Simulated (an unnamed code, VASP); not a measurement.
# NbInS4 in VASP and in the unnamed code

```
Nb In S
1.0
     4.15602    0.00000    0.00000
    -2.07801    3.59922    0.00000
     0.00000    0.00000   10.64498
Nb In S
1 1 4
Direct
  0.00000 0.00000 0.00000
  0.00000 0.00000 0.50000
  0.66667 0.33333 0.71800
  0.66667 0.33333 0.20175
  0.33333 0.66667 0.79825
  0.33333 0.66667 0.28200
```

Change from the starting cell: species swapped into the SrCaSi4 type (P-3m1, No. 164).

Alike in both runs: task single point; functional PBE; k mesh 6 × 6 × 2; occupations gaussian, width 0.1 eV; collinear spin.

```csv
,VASP,unnamed code
version,VASP 6.6.1,unnamed code
potentials or method,"VASP PAW PBE potentials, release 64 (Nb_sv, In_d, S)","scalar-relativistic, plane waves, PAW"
plane-wave cutoff (eV),520,420
valence electrons in the cell,50,50
```

```tsv
	VASP	unnamed code	unnamed code less VASP
gap on the k mesh at the Fermi level (eV)	none	none	-
pressure (GPa)	-6.9	-6.9	+0.06
traceless stress, the component that is largest in VASP (GPa)	-3.25	-3.25	+0.004
rms of the force components (eV/Å)	0.486	0.486	+0.0002
net moment per atom (μB)	0.62	0.62	-0.002
size of the moment on the site where the two differ most (μB)	2.18	2.42	+0.246
```

Site moments also hang on the region over which each program counts them. Atom by atom the forces differ by 0.001 eV/Å (rms over components). A gap of «none» marks a metal or a gap that the smearing closes. The unnamed code's warnings: no starting moments.

Run times:

|  | VASP | unnamed code |
| --- | --- | --- |
| wall time | not given | 14 s |
| run on | 1 core | 1 thread |
| processor | Intel Xeon Platinum 8488C (Sapphire Rapids) | Intel Xeon at 2.7 GHz |
| launch command | `mpirun -np 1 vasp_std > vasp.out` | `dft run input.yaml --threads 1 --pin off --max-ram 2560MiB --backend cpu --events-out ev --progress --plain --runs-dir out` |

Each run was timed once on a host shared with other jobs, which can slow it. A run may also have computed things that aren't shown. The unnamed code was a development build.
